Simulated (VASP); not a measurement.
# MnO in VASP: settings compared

MnO is run at these levels: r2SCAN-based global hybrid with 50 % exact exchange, PBEsol, r2SCAN; tasks: single point.

Everything below comes from runs of VASP 6.6.1. Logs are shortened: lines on timing, memory, paths and dates and some standing lists are left out, and cuts for length are marked.

### 1 The cell of the first run

The structure is hexagonal, space group P6_3mc (No. 186). The conventional cell has a = 3.372 Å, b = 3.372 Å, c = 5.386 Å, α = 90.00°, β = 90.00°, γ = 120.00°. Within 2.6 Å of Mn (site symmetry 3m) lie 4 O at 1.96 to 2.08 Å. Within 2.6 Å of O (site symmetry 3m) lie 4 Mn at 1.96 to 2.08 Å.

### 2 Single point, r2SCAN-based global hybrid with 50 % exact exchange, collinear spin, ferromagnetic start

POSCAR

```
MnO
1.0
    3.3717000000      0.0000000000      0.0000000000
   -1.6858500000      2.9199778539      0.0000000000
    0.0000000000      0.0000000000      5.3855000000
Mn O
2 2
Direct
    0.6666666667      0.3333333333      0.5109600000
    0.3333333333      0.6666666667      0.0109600000
    0.6666666667      0.3333333333      0.8754700000
    0.3333333333      0.6666666667      0.3754700000
```

INCAR.step1

```
SYSTEM = MnO
PREC = Accurate
ENCUT = 520
EDIFF = 1E-5
ISMEAR = -1
SIGMA = 0.05
LREAL = .FALSE.
LASPH = .TRUE.
NELM = 150
ALGO = Normal
ISIF = 2
LWAVE = .TRUE.
LCHARG = .FALSE.
ISPIN = 2
MAGMOM = 4 4 0 0
LORBIT = 11
LMAXMIX = 4
GGA = PE
NBANDS = 31
KPAR = 2
```

INCAR.step2

```
SYSTEM = MnO
PREC = Accurate
ENCUT = 520
EDIFF = 1E-6
ISMEAR = -1
SIGMA = 0.05
LREAL = .FALSE.
LASPH = .TRUE.
NELM = 150
ALGO = Normal
ISIF = 2
LWAVE = .FALSE.
LCHARG = .FALSE.
ISPIN = 2
MAGMOM = 4 4 0 0
LORBIT = 11
LMAXMIX = 4
METAGGA = R2SCAN
LHFCALC = .TRUE.
AEXX = 0.5
LMIXTAU = .TRUE.
PRECFOCK = Normal
ISTART = 1
NBANDS = 31
KPAR = 2
```

KPOINTS

```
regular mesh
0
G
  5 5 3
  0 0 0
```

Potentials or basis: VASP PAW PBE potentials, release 64 (Mn_pv, O).

Launch:

```
cat potpaw_PBE.64/Mn_pv/POTCAR potpaw_PBE.64/O/POTCAR > POTCAR
cp INCAR.step1 INCAR
mpirun -np 2 vasp_std > vasp.out
cp INCAR.step2 INCAR
mpirun -np 2 vasp_std > vasp.out
```

OUTCAR:

```text
SYSTEM = MnO
   PREC = Accurate
   ENCUT = 520
   EDIFF = 1E-6
   ISMEAR = -1
   LREAL = .FALSE.
   LASPH = .TRUE.
   NELM = 150
   ISIF = 2
   ISPIN = 2
   LORBIT = 11
   METAGGA = R2SCAN
   LHFCALC = .TRUE.
   AEXX = 0.5
   PRECFOCK = Normal
   ISTART = 1

 ion  position               nearest neighbor table
   1  0.667  0.333  0.511-   3 1.96   4 2.08   4 2.08   4 2.08
   2  0.333  0.667  0.011-   4 1.96   3 2.08   3 2.08   3 2.08
   3  0.667  0.333  0.875-   1 1.96   2 2.08   2 2.08   2 2.08
   4  0.333  0.667  0.375-   2 1.96   1 2.08   1 2.08   1 2.08

  LATTYP: Found a hexagonal cell.
 ALAT       =     3.3717000000
 C/A-ratio  =     1.5972654744

  Lattice vectors:

 A1 = (   3.3717000000,   0.0000000000,   0.0000000000)
 A2 = (  -1.6858500000,   2.9199778539,   0.0000000000)
 A3 = (   0.0000000000,   0.0000000000,   5.3855000000)

Analysis of symmetry for initial positions (statically):
=====================================================================
 Subroutine PRICEL returns:
 Original cell was already a primitive cell.

 Routine SETGRP: Setting up the symmetry group for a
 hexagonal supercell.

 Subroutine GETGRP returns: Found 12 space group operations
 (whereof  6 operations were pure point group operations)
 out of a pool of 24 trial point group operations.

The static configuration has the point symmetry C_3v.
 The point group associated with its full space group is C_6v.

Analysis of symmetry for dynamics (positions and initial velocities):
=====================================================================
 Subroutine PRICEL returns:
 Original cell was already a primitive cell.

 Routine SETGRP: Setting up the symmetry group for a
 hexagonal supercell.

 Subroutine GETGRP returns: Found 12 space group operations
 (whereof  6 operations were pure point group operations)
 out of a pool of 24 trial point group operations.

The dynamic configuration has the point symmetry C_3v.
 The point group associated with its full space group is C_6v.

Analysis of structural, dynamic, and magnetic symmetry:
=====================================================================
 Subroutine PRICEL returns:
 Original cell was already a primitive cell.

 Routine SETGRP: Setting up the symmetry group for a
 hexagonal supercell.

 Subroutine GETGRP returns: Found 12 space group operations
 (whereof  6 operations were pure point group operations)
 out of a pool of 24 trial point group operations.

The overall configuration has the point symmetry C_3v.
 The point group associated with its full space group is C_6v.

 Subroutine INISYM returns: Found 12 space group operations
 (whereof  6 operations are pure point group operations),
 and found     1 'primitive' translations

----------------------------------------------------------------------------------------

                                     Primitive cell

  volume of cell :      53.0218

  direct lattice vectors                    reciprocal lattice vectors
     3.371700000  0.000000000  0.000000000     0.296586292  0.171234175  0.000000000
    -1.685850000  2.919977854  0.000000000     0.000000000  0.342468351  0.000000000
     0.000000000  0.000000000  5.385500000     0.000000000  0.000000000  0.185683781

  length of vectors
     3.371700000  3.371700000  5.385500000     0.342468351  0.342468351  0.185683781

  position of ions in fractional coordinates (direct lattice)
     0.666666667  0.333333333  0.510960000
     0.333333333  0.666666667  0.010960000
     0.666666667  0.333333333  0.875470000
     0.333333333  0.666666667  0.375470000

  ion indices of the primitive-cell ions
   primitive index   ion index
                 1           1
                 2           2
                 3           3
                 4           4

----------------------------------------------------------------------------------------

 KPOINTS: regular mesh

Automatic generation of k-mesh.
 Grid dimensions read from file:
 generate k-points for:    5    5    3

 Generating k-lattice:

  Cartesian coordinates                     Fractional coordinates (reciprocal lattice)
     0.059317258  0.034246835  0.000000000     0.200000000  0.000000000  0.000000000
     0.000000000  0.068493670  0.000000000     0.000000000  0.200000000  0.000000000
     0.000000000  0.000000000  0.061894594     0.000000000  0.000000000  0.333333333

  Length of vectors
     0.068493670  0.068493670  0.061894594

  Shift w.r.t. Gamma in fractional coordinates (k-lattice)
     0.000000000  0.000000000  0.000000000

 Subroutine IBZKPT returns following result:
 ===========================================

 Found     10 irreducible k-points:

 Following reciprocal coordinates:
            Coordinates               Weight
  0.000000  0.000000  0.000000      1.000000
  0.200000  0.000000  0.000000      6.000000
  0.400000 -0.000000  0.000000      6.000000
  0.200000  0.200000  0.000000      6.000000
  0.400000  0.200000  0.000000      6.000000
  0.000000  0.000000  0.333333      2.000000
  0.200000  0.000000  0.333333     12.000000
  0.400000 -0.000000  0.333333     12.000000
  0.200000  0.200000  0.333333     12.000000
  0.400000  0.200000  0.333333     12.000000
   k-points           NKPTS =     10   k-points in BZ     NKDIM =     75   number of bands    NBANDS=     31
   number of dos      NEDOS =    301   number of ions     NIONS =      4
   total plane-waves  NPLWV =  31360
   dimension x,y,z NGX =    28 NGY =   28 NGZ =   40
   dimension x,y,z NGXF=    56 NGYF=   56 NGZF=   80
   ions per type =               2   2
   NGX,Y,Z   is equivalent  to a cutoff of  13.81, 13.81, 12.35 a.u.
   NGXF,Y,Z  is equivalent  to a cutoff of  27.61, 27.61, 24.70 a.u.
 SYSTEM =  MnO
   PREC   = accura    normal or accurate (medium, high low for compatibility)
   ISTART =      1    job   : 0-new  1-cont  2-samecut
   ICHARG =      0    charge: 1-file 2-atom 10-const
   ISPIN  =      2    spin polarized calculation?
   LNONCOLLINEAR =      F non collinear calculations
   LSORBIT =      F    spin-orbit coupling
   LASPH  =      T    aspherical Exc in radial PAW
   ENCUT  =  520.0 eV  38.22 Ry    6.18 a.u.   6.27  6.27 10.01*2*pi/ulx,y,z
   NELM   =    150;   NELMIN=  2; NELMDL=  0     # of ELM steps
   EDIFF  = 0.1E-05   stopping-criterion for ELM
   LREAL  =      F    real-space projection
   EDIFFG = 0.1E-04   stopping-criterion for IOM
   NSW    =      0    number of steps for IOM
   IBRION =     -1    ionic relax: 0-MD 1-quasi-New 2-CG
   NFREE  =      0    steps in history (QN), initial steepest desc. (CG)
   ISIF   =      2    stress and relaxation
   ISYM   =      3    0-nonsym 1-usesym 2-fastsym
   POTIM  = 0.5000    time-step for ionic-motion
   TEBEG  =    0.0;   TEEND  =   0.0 temperature during run
   PSTRESS=    0.0 pullay stress
   NELECT =      38.0000    total number of electrons
   NUPDOWN=      -1.0000    fix difference up-down
   EMIN   =  10.00;   EMAX   =-10.00  energy-range for DOS
   EFERMI =   0.00;   METHOD = LEGACY
   ISMEAR =    -1;   SIGMA  =   0.05  broadening in eV -4-tet -1-fermi 0-gaus
   EFERMI_NEDOS =   21; number of points for ismear=-14 and -15
   IALGO  =     38    algorithm
   IMIX   =      1    mixing-type and parameters
     AMIX     =   0.40;   BMIX     =  1.00
     AMIX_MAG =   1.60;   BMIX_MAG =  1.00
  volume/ion in A,a.u.               =      13.26        89.45
  Fermi-wavevector in a.u.,A,eV,Ry     =   1.465046  2.768535 29.202988  2.146359
  Thomas-Fermi vector in A             =   2.580949
   LORBIT       =     11    0 simple, 1 ext, 2 COOP (PROOUT), +10 PAW based schemes
   METAGGA = R2SCAN    functional components
   LHFCALC =     T    Hartree Fock is set to
   PRECFOCK=normal    Normal, Fast or Accurate (Low or Medium for compatibility)
   ENCUT4O =  -1.0   cutoff for four orbital integrals eV
   NKREDX  =     1    reduce k-point grid by
   NKREDY  =     1    reduce k-point grid by
   NKREDZ  =     1    reduce k-point grid by
   AEXX    =    0.5000 exact exchange contribution
   HFSCREEN=    0.0000 screening length (either q_TF or 0.3 A-1)
   HFSCREENC=   0.0000 screening length for correlation (either q_TF or 0.3 A-1)
   ENCUTFOCK=  -1.0 apply spherical cutoff to Coloumb kernel
   IVDW    =     0    specifies the selected vdW correction
   LEPSILON=     F    determine dielectric tensor
   LRPA    =     F    only Hartree local field effects (RPA)
 spin polarized calculation
  energy-cutoff  :      520.00
  volume of cell :       53.02
 maximum number of plane-waves:      1448
 NGX is ok and might be reduce to    28

 number of electron      38.0000000 magnetization       9.9999799

 number of electron      38.0000000 magnetization      10.0000122

 Free energy of the ion-electron system (eV)
  ---------------------------------------------------
  ext. energy  EPLUGINS =         0.00000000
  ---------------------------------------------------
  free energy    TOTEN  =       -77.90693359 eV

  energy without entropy =      -77.90693359  energy(sigma->0) =      -77.90693359

 E-fermi :   3.0846     XC(G=0):  -6.2276

 val. band max:        2.0729561932   @ k =   0.0000   0.0000   0.0000
 cond. band min:       6.0777466655   @ k =   0.0000   0.0000   0.0000
 fundamental gap:      4.0047904723
 Fermi energy:         3.0846456425

 spin component 1

 k-point     1 :       0.0000    0.0000    0.0000
  band No.  band energies     occupation
      1     -55.4581      1.00000
      2     -55.4384      1.00000
      3     -55.4383      1.00000
      4     -55.4318      1.00000
      5     -55.4318      1.00000
      6     -55.4186      1.00000
[... 23 lines left out ...]
     30      20.3089      0.00000
     31      21.2260      0.00000

 k-point     2 :       0.2000    0.0000    0.0000
  band No.  band energies     occupation
      1     -55.4549      1.00000
      2     -55.4457      1.00000
      3     -55.4409      1.00000
      4     -55.4407      1.00000
      5     -55.4335      1.00000
      6     -55.4212      1.00000
[... 264 lines left out ...]
 k-point    10 :       0.4000    0.2000    0.3333
  band No.  band energies     occupation
      1     -55.4620      1.00000
      2     -55.4600      1.00000
      3     -55.4492      1.00000
      4     -55.4445      1.00000
      5     -55.4333      1.00000
      6     -55.4297      1.00000
[... 23 lines left out ...]
     30      17.5084      0.00000
     31      19.2756      0.00000
 Fermi energy:         3.0846456425

 spin component 2

 k-point     1 :       0.0000    0.0000    0.0000
  band No.  band energies     occupation
      1     -46.1732      1.00000
      2     -46.1373      1.00000
      3     -46.1372      1.00000
      4     -46.1245      1.00000
      5     -46.1245      1.00000
      6     -46.0941      1.00000
[... 23 lines left out ...]
     30      22.0818      0.00000
     31      22.7146      0.00000

 k-point     2 :       0.2000    0.0000    0.0000
  band No.  band energies     occupation
      1     -46.1681      1.00000
      2     -46.1498      1.00000
      3     -46.1425      1.00000
      4     -46.1412      1.00000
      5     -46.1275      1.00000
      6     -46.0989      1.00000
[... 264 lines left out ...]
 k-point    10 :       0.4000    0.2000    0.3333
  band No.  band energies     occupation
      1     -46.1829      1.00000
      2     -46.1788      1.00000
      3     -46.1575      1.00000
      4     -46.1472      1.00000
      5     -46.1235      1.00000
      6     -46.1163      1.00000
[... 23 lines left out ...]
     30      19.9818      0.00000
     31      21.2701      0.00000

------------------------ aborting loop because EDIFF is reached ----------------------------------------

  FORCE on cell =-STRESS in cart. coord.  units (eV):
  Direction    XX          YY          ZZ          XY          YZ          ZX
  --------------------------------------------------------------------------------------
  -------------------------------------------------------------------------------------
  Total        0.3163015      0.3163015      3.4885591      0.0000000     -0.0000000      0.0000000
  in kB        9.5577850      9.5577850    105.4149366      0.0000000     -0.0000000      0.0000000
  external PRESSURE =      41.5101689 kB  Pullay stress =       0.0000000 kB

 VOLUME and BASIS-vectors are now :
 -----------------------------------------------------------------------------
  energy-cutoff  :      520.00
  volume of cell :       53.02
      direct lattice vectors                 reciprocal lattice vectors
     3.371700000  0.000000000  0.000000000     0.296586292  0.171234175  0.000000000
    -1.685850000  2.919977854  0.000000000     0.000000000  0.342468351  0.000000000
     0.000000000  0.000000000  5.385500000     0.000000000  0.000000000  0.185683781

 POSITION                                       TOTAL-FORCE (eV/Angst)
 -----------------------------------------------------------------------------------
      1.68585      0.97333      2.75178        -0.000000     -0.000000     -0.952547
     -0.00000      1.94665      0.05903         0.000000      0.000000     -0.952547
      1.68585      0.97333      4.71484         0.000000      0.000000      0.952547
     -0.00000      1.94665      2.02209        -0.000000      0.000000      0.952547
 -----------------------------------------------------------------------------------
    total drift:                                0.000000     -0.000000     -0.011436

  FREE ENERGIE OF THE ION-ELECTRON SYSTEM (eV)
  ---------------------------------------------------
  free  energy   TOTEN  =       -77.9069335911 eV

  energy  without entropy=      -77.9069335911  energy(sigma->0) =      -77.90693359

 total charge

# of ion       s       p       d       tot
------------------------------------------
    1        0.232   6.227   4.953  11.412
    2        0.232   6.227   4.953  11.412
    3        1.557   3.565   0.000   5.122
    4        1.557   3.565   0.000   5.122
--------------------------------------------------
tot          3.578  19.584   9.905  33.067

 magnetization (x)

# of ion       s       p       d       tot
------------------------------------------
    1        0.020   0.043   4.552   4.615
    2        0.020   0.043   4.552   4.615
    3        0.015   0.133   0.000   0.147
    4        0.015   0.133   0.000   0.147
--------------------------------------------------
tot          0.069   0.351   9.105   9.524
```

Run time: 1.5 h. Hardware: 2 MPI ranks of Intel Xeon Platinum 8259CL at 2.50GHz (Skylake/Cascade Lake), shared host; peak memory 0.24 GiB.

Results:

* Free energy: -77.9069 eV
* Pressure: 4.2 GPa
* Largest force: 0.953 eV/Å
* Band gap on the k mesh: 4.00 eV
* Net moment: 10.00 μB per cell
* Site moments: Mn +4.62; O +0.15 μB
* Valence electrons inside the program's atomic spheres: Mn 11.41; O 5.12

Forces on the atoms (eV/Å):
```
Mn   0.000  0.000 -0.953
Mn   0.000  0.000 -0.953
O    0.000  0.000  0.953
O    0.000  0.000  0.953
```

Stress tensor (GPa, compression positive):
```
 0.96  0.00  0.00
 0.00  0.96  0.00
 0.00  0.00 10.54
```

Caveat: the k points lie up to 0.43 Å⁻¹ apart; the PAW data sets were made with another functional, which shifts forces and pressure a little; the run started ferromagnetic, and an antiferromagnetic order may lie lower in energy.

### 3 Single point, PBEsol, non-collinear spin, typed start

INCAR

```
ALGO     = Normal         # electronic algorithm
EDIFF    = 1E-6           # SCF threshold, eV
ENCUT    = 520            # plane-wave cutoff, eV
GGA      = PS             # functional
ISIF     = 2              # what is computed and relaxed
ISMEAR   = -1             # smearing method
LASPH    = True           # aspherical terms in the spheres
LCHARG   = False          # write CHGCAR
LMAXMIX  = 4              # l up to which the mixer works
LNONCOLLINEAR= True           # non-collinear magnetism
LORBIT   = 11             # projections on sites
LREAL    = False          # projectors in reciprocal space
LWAVE    = False          # write WAVECAR
MAGMOM   = -2.769 -0.543 3.111 -1.352 -1.755 -2.85 0 0 0 0 0 0 # initial moments
NBANDS   = 52             # bands
NELM     = 150            # most SCF steps
PREC     = Accurate       # precision mode
SIGMA    = 0.05           # smearing width, eV
```

KPOINTS

```
k-points
0
Gamma
  7 7 4
```

POSCAR is that of step 2.

Potentials or basis: VASP PAW PBE potentials, release 64 (Mn_pv, O).

Launch:

```
cat potpaw_PBE.64/Mn_pv/POTCAR potpaw_PBE.64/O/POTCAR > POTCAR
mpirun -np 1 vasp_ncl > vasp.out
```

It took 2 h on 1 thread of Intel Xeon 8259CL, shared host; peak memory 0.82 GiB.

Results (log left out):

```
Free energy                                           : -34.8072 eV
Pressure                                              : -5.4 GPa
Largest force                                         : 0.047 eV/Å
Band gap on the k mesh                                : zero (bands 38 and 39 overlap by 0.08 eV)
Net moment                                            : 0.00 μB per cell
Valence electrons inside the program's atomic spheres : Mn 11.44; O 4.98
```

Forces in eV/Å, atoms in the order of the input:
```
Mn   0.000  0.000 -0.047
Mn   0.000  0.000 -0.047
O    0.000  0.000  0.047
O    0.000  0.000  0.047
```

Stress tensor (GPa, compression positive):
```
-5.37  0.00  0.00
 0.00 -5.37  0.00
 0.00  0.00 -5.60
```

Levels at points of the mesh, in eV from the Fermi level:
```csv
k point,band 36,band 37,band 38,band 39,band 40,band 41
"(0.00, 0.00, 0.00)",-0.36,-0.17,-0.17,-0.17,-0.17,2.02
"(0.00, 0.00, 0.50)",-0.09,-0.09,-0.09,1.69,1.69,1.93
```

Moments on the atoms (μB; x, y, z):
```
Mn  -0.78  0.92  4.03
Mn   0.78 -0.92 -4.03
O    0.01 -0.02 -0.07
O   -0.01  0.02  0.07
```

Caveat: the cell stands under tension; the PAW data sets were made with another functional, which shifts forces and pressure a little; semilocal functionals often make such compounds metallic where correlation or magnetic order opens a gap, which also shifts bond lengths.

(Continued in part 2 of 2.)

The gap in the log of VASP goes by the Fermi energy; the results here count the filled bands.